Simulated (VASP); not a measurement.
# SiC (F-43m) in VASP: a series of runs

SiC is run at these levels: HSE06, PBE0; tasks: single point.

Program: VASP 6.6.1. These are calculated values, not measurements. Logs are shortened: lines on timing, memory, paths and dates and some standing lists are left out, and cuts for length are marked.

### 1 The cell of the first run

It takes space group F-43m (No. 216, cubic). The conventional cell has a = 4.356 Å, b = 4.356 Å, c = 4.356 Å, α = 90.00°, β = 90.00°, γ = 90.00°. Si (site symmetry -43m) has 4 C at 1.89 Å within 2.5 Å. Within 2.5 Å of C (site symmetry -43m) lie 4 Si at 1.89 Å.

### 2 Single point, HSE06

POSCAR reads:

```
SiC
1.0
    0.0000000000      2.1780497436      2.1780497436
    2.1780497436      0.0000000000      2.1780497436
    2.1780497436      2.1780497436      0.0000000000
Si C
1 1
Direct
    0.2500000000      0.2500000000      0.2500000000
    0.0000000000      0.0000000000      0.0000000000
```

INCAR.step1 reads:

```
ALGO     = Normal         # electronic algorithm
EDIFF    = 1E-5           # SCF threshold, eV
ENCUT    = 640            # plane-wave cutoff, eV
GGA      = PE             # functional
GGA_COMPAT= False        
ISIF     = 2              # what is computed and relaxed
ISMEAR   = 0              # smearing method
KPAR     = 8            
LASPH    = True           # aspherical terms in the spheres
LREAL    = False          # projectors in reciprocal space
LWAVE    = True           # write WAVECAR
NBANDS   = 11             # bands
NELM     = 120            # most SCF steps
PREC     = Accurate       # precision mode
SIGMA    = 0.01           # smearing width, eV
```

INCAR.step2 reads:

```
ALGO     = Normal         # electronic algorithm
EDIFF    = 1E-6           # SCF threshold, eV
ENCUT    = 640            # plane-wave cutoff, eV
GGA      = PE             # functional
GGA_COMPAT= False        
HFSCREEN = 0.2079         # screening, 1/A
ISIF     = 2              # what is computed and relaxed
ISMEAR   = 0              # smearing method
ISTART   = 1            
KPAR     = 8            
LASPH    = True           # aspherical terms in the spheres
LCHARG   = True           # write CHGCAR
LHFCALC  = True           # exact exchange
LREAL    = False          # projectors in reciprocal space
LVHAR    = True         
LWAVE    = False          # write WAVECAR
NBANDS   = 11             # bands
NELM     = 120            # most SCF steps
PREC     = Accurate       # precision mode
PRECFOCK = Normal       
SIGMA    = 0.01           # smearing width, eV
```

KPOINTS reads:

```
k-points
0
Gamma
  8 8 8
```

Potentials or basis: VASP PAW PBE potentials, release 64 (Si, C).

Command:

```bash
$ cat potpaw_PBE.64/Si/POTCAR potpaw_PBE.64/C/POTCAR > POTCAR
$ cp INCAR.step1 INCAR
$ mpirun -np 8 vasp_std > vasp.out
$ cp INCAR.step2 INCAR
$ mpirun -np 8 vasp_std > vasp.out
```

OUTCAR:

```text
EDIFF = 1E-6
   ENCUT = 640
   GGA = PE
   HFSCREEN = 0.2079
   ISIF = 2
   ISMEAR = 0
   ISTART = 1
   LASPH = True
   LHFCALC = True
   LREAL = False
   NELM = 120
   PREC = Accurate
   PRECFOCK = Normal

 ion  position               nearest neighbor table
   1  0.250  0.250  0.250-   2 1.89   2 1.89   2 1.89   2 1.89
   2  0.000  0.000  0.000-   1 1.89   1 1.89   1 1.89   1 1.89

  LATTYP: Found a face centered cubic cell.
 ALAT       =     4.3560994872

  Lattice vectors:

 A1 = (   0.0000000000,   2.1780497436,   2.1780497436)
 A2 = (   2.1780497436,   0.0000000000,   2.1780497436)
 A3 = (   2.1780497436,   2.1780497436,   0.0000000000)

Analysis of symmetry for initial positions (statically):
=====================================================================
 Subroutine PRICEL returns:
 Original cell was already a primitive cell.

 Routine SETGRP: Setting up the symmetry group for a
 face centered cubic supercell.

 Subroutine GETGRP returns: Found 24 space group operations
 (whereof 24 operations were pure point group operations)
 out of a pool of 48 trial point group operations.

The static configuration has the point symmetry T_d .

Analysis of symmetry for dynamics (positions and initial velocities):
=====================================================================
 Subroutine PRICEL returns:
 Original cell was already a primitive cell.

 Routine SETGRP: Setting up the symmetry group for a
 face centered cubic supercell.

 Subroutine GETGRP returns: Found 24 space group operations
 (whereof 24 operations were pure point group operations)
 out of a pool of 48 trial point group operations.

The dynamic configuration has the point symmetry T_d .

 Subroutine INISYM returns: Found 24 space group operations
 (whereof 24 operations are pure point group operations),
 and found     1 'primitive' translations

----------------------------------------------------------------------------------------

                                     Primitive cell

  volume of cell :      20.6649

  direct lattice vectors                    reciprocal lattice vectors
     0.000000000  2.178049744  2.178049744    -0.229563168  0.229563168  0.229563168
     2.178049744  0.000000000  2.178049744     0.229563168 -0.229563168  0.229563168
     2.178049744  2.178049744  0.000000000     0.229563168  0.229563168 -0.229563168
[... 99 lines left out ...]
   ISMEAR =     0;   SIGMA  =   0.01  broadening in eV -4-tet -1-fermi 0-gaus
   EFERMI_NEDOS =   21; number of points for ismear=-14 and -15
   IALGO  =     38    algorithm
   IMIX   =      1    mixing-type and parameters
     AMIX     =   0.40;   BMIX     =  1.00
     AMIX_MAG =   1.60;   BMIX_MAG =  1.00
  volume/ion in A,a.u.               =      10.33        69.73
  Fermi-wavevector in a.u.,A,eV,Ry     =   1.193146  2.254720 19.369228  1.423598
  Thomas-Fermi vector in A             =   2.329168
   LORBIT       =      0    0 simple, 1 ext, 2 COOP (PROOUT), +10 PAW based schemes
   GGA     = PE    functional components
   LHFCALC =     T    Hartree Fock is set to
   PRECFOCK=normal    Normal, Fast or Accurate (Low or Medium for compatibility)
   ENCUT4O =  -1.0   cutoff for four orbital integrals eV
   NKREDX  =     1    reduce k-point grid by
   NKREDY  =     1    reduce k-point grid by
   NKREDZ  =     1    reduce k-point grid by
   AEXX    =    0.2500 exact exchange contribution
   HFSCREEN=    0.2079 screening length (either q_TF or 0.3 A-1)
   HFSCREENC=   0.2079 screening length for correlation (either q_TF or 0.3 A-1)
   ENCUTFOCK=  -1.0 apply spherical cutoff to Coloumb kernel
   IVDW    =     0    specifies the selected vdW correction
   LEPSILON=     F    determine dielectric tensor
   LRPA    =     F    only Hartree local field effects (RPA)
 non-spin polarized calculation
 Gauss-broadening in eV      SIGMA  =   0.01
  energy-cutoff  :      640.00
  volume of cell :       20.66
 maximum number of plane-waves:       775
 NGX is ok and might be reduce to    28

 number of electron       8.0000000 magnetization

 Free energy of the ion-electron system (eV)
  ---------------------------------------------------
  ext. energy  EPLUGINS =         0.00000000
  ---------------------------------------------------
  free energy    TOTEN  =       -17.42658273 eV

  energy without entropy =      -17.42658273  energy(sigma->0) =      -17.42658273

 E-fermi :   7.5690     XC(G=0):  -9.3615

 val. band max:        7.5044437588   @ k =   0.0000   0.0000   0.0000
 cond. band min:       9.7359921529   @ k =   0.5000   0.5000   0.0000
 fundamental gap:      2.2315483942
 Fermi energy:         7.5690324932

 k-point     1 :       0.0000    0.0000    0.0000
  band No.  band energies     occupation
      1      -9.4918      2.00000
      2       7.5044      2.00000
      3       7.5044      2.00000
      4       7.5044      2.00000
      5      15.0533      0.00000
      6      16.1016      0.00000
      7      16.1016      0.00000
      8      16.1016      0.00000
      9      23.5949      0.00000
     10      23.5949      0.00000
     11      25.5018      0.00000
[... 309 lines left out ...]
 k-point    24 :      -0.3750    0.2500    0.1250
  band No.  band energies     occupation
      1      -4.9353      2.00000
      2      -1.0670      2.00000
      3       3.4581      2.00000
      4       5.0529      2.00000
      5      13.8908      0.00000
      6      16.0637      0.00000
      7      19.1983      0.00000
      8      20.1322      0.00000
      9      22.5897      0.00000
     10      25.4774      0.00000
     11      28.5338      0.00000

 [... further k-points ...]

------------------------ aborting loop because EDIFF is reached ----------------------------------------

  FORCE on cell =-STRESS in cart. coord.  units (eV):
  Direction    XX          YY          ZZ          XY          YZ          ZX
  --------------------------------------------------------------------------------------
  -------------------------------------------------------------------------------------
  Total       -0.2202717     -0.2202717     -0.2202717      0.0000000     -0.0000000      0.0000000
  in kB      -17.0779599    -17.0779599    -17.0779599      0.0000000     -0.0000000      0.0000000
  external PRESSURE =     -17.0779599 kB  Pullay stress =       0.0000000 kB

 VOLUME and BASIS-vectors are now :
 -----------------------------------------------------------------------------
  energy-cutoff  :      640.00
  volume of cell :       20.66
      direct lattice vectors                 reciprocal lattice vectors
     0.000000000  2.178049744  2.178049744    -0.229563168  0.229563168  0.229563168
     2.178049744  0.000000000  2.178049744     0.229563168 -0.229563168  0.229563168
     2.178049744  2.178049744  0.000000000     0.229563168  0.229563168 -0.229563168

 POSITION                                       TOTAL-FORCE (eV/Angst)
 -----------------------------------------------------------------------------------
      1.08902      1.08902      1.08902         0.000000      0.000000      0.000000
      0.00000      0.00000      0.00000        -0.000000     -0.000000     -0.000000
 -----------------------------------------------------------------------------------
    total drift:                               -0.000000      0.000000     -0.000000

  FREE ENERGIE OF THE ION-ELECTRON SYSTEM (eV)
  ---------------------------------------------------
  free  energy   TOTEN  =       -17.4265827285 eV

  energy  without entropy=      -17.4265827285  energy(sigma->0) =      -17.42658273
```

OUTCAR.step1:

```text
EDIFF = 1E-5
   ENCUT = 640
   GGA = PE
   ISIF = 2
   ISMEAR = 0
[... 558 lines left out ...]
 -----------------------------------------------------------------------------------
      1.08902      1.08902      1.08902         0.000000      0.000000      0.000000
      0.00000      0.00000      0.00000        -0.000000     -0.000000     -0.000000
 -----------------------------------------------------------------------------------
    total drift:                                0.000000      0.000000      0.000000

  FREE ENERGIE OF THE ION-ELECTRON SYSTEM (eV)
  ---------------------------------------------------
  free  energy   TOTEN  =       -15.0587500581 eV

  energy  without entropy=      -15.0587500581  energy(sigma->0) =      -15.05875006
```

Run time: 2.6 min. Hardware: 8 MPI ranks of AMD EPYC 9R45 (Zen 5), shared host; peak memory 0.24 GiB.

Results:

- Free energy: -17.4266 eV
- Pressure: -1.7 GPa
- Band gap on the k mesh: 2.23 eV (least direct gap 5.73 eV)

Caveat: the PAW data sets were made with another functional, which shifts forces and pressure a little. A k mesh can miss the band edges.

### 3 Single point, PBE0

POSCAR is that of step 2.

INCAR.step1 reads:

```
SYSTEM = SiC
PREC = Accurate
ENCUT = 640
EDIFF = 1E-5
ISMEAR = 0
SIGMA = 0.01
LREAL = .False.
LASPH = .True.
NELM = 120
ALGO = Normal
ISIF = 2
LWAVE = .True.
GGA = PE
NBANDS = 11
GGA_COMPAT = .False.
KPAR = 8
```

INCAR.step2 reads:

```
SYSTEM = SiC
PREC = Accurate
ENCUT = 640
EDIFF = 1E-6
ISMEAR = 0
SIGMA = 0.01
LREAL = .False.
LASPH = .True.
NELM = 120
ALGO = Normal
ISIF = 2
LWAVE = .False.
LCHARG = .True.
GGA = PE
LHFCALC = .True.
AEXX = 0.25
PRECFOCK = Normal
LVHAR = .True.
ISTART = 1
NBANDS = 11
GGA_COMPAT = .False.
KPAR = 8
```

KPOINTS reads:

```
Automatic mesh
0
Gamma
  8 8 8
  0 0 0
```

Potentials or basis: VASP PAW PBE potentials, release 64 (Si, C).

Command:

```bash
$ cat potpaw_PBE.64/Si/POTCAR potpaw_PBE.64/C/POTCAR > POTCAR
$ cp INCAR.step1 INCAR
$ mpirun -np 8 vasp_std > vasp.out
$ cp INCAR.step2 INCAR
$ mpirun -np 8 vasp_std > vasp.out
```

Run time: 4.4 min. Hardware: 8 MPI ranks of Intel Xeon Platinum 8488C (Sapphire Rapids), shared host; peak memory 0.17 GiB.

The run converged. Its results:

```
Free energy            : -18.4805 eV
Pressure               : -1.9 GPa
Band gap on the k mesh : 2.96 eV (least direct gap 6.48 eV)
```

Levels at points of the mesh, in eV from the valence-band top:
| k point | band 1 | band 2 | band 3 | band 4 | band 5 | band 6 | band 7 | band 8 | band 9 |
| --- | --- | --- | --- | --- | --- | --- | --- | --- | --- |
| (0.00, 0.00, 0.00) | -17.05 | 0.00 | 0.00 | 0.00 | 8.30 | 9.35 | 9.35 | 9.35 | 16.87 |
| (0.50, 0.00, 0.00) | -13.19 | -9.41 | -1.16 | -1.16 | 7.40 | 9.24 | 9.24 | 12.34 | 18.68 |
| (0.50, 0.50, 0.00) | -11.63 | -8.59 | -3.51 | -3.51 | 2.96 | 6.12 | 16.74 | 16.74 | 17.54 |

Caveat: the PAW data sets were made with another functional, which shifts forces and pressure a little. A k mesh can miss the band edges.
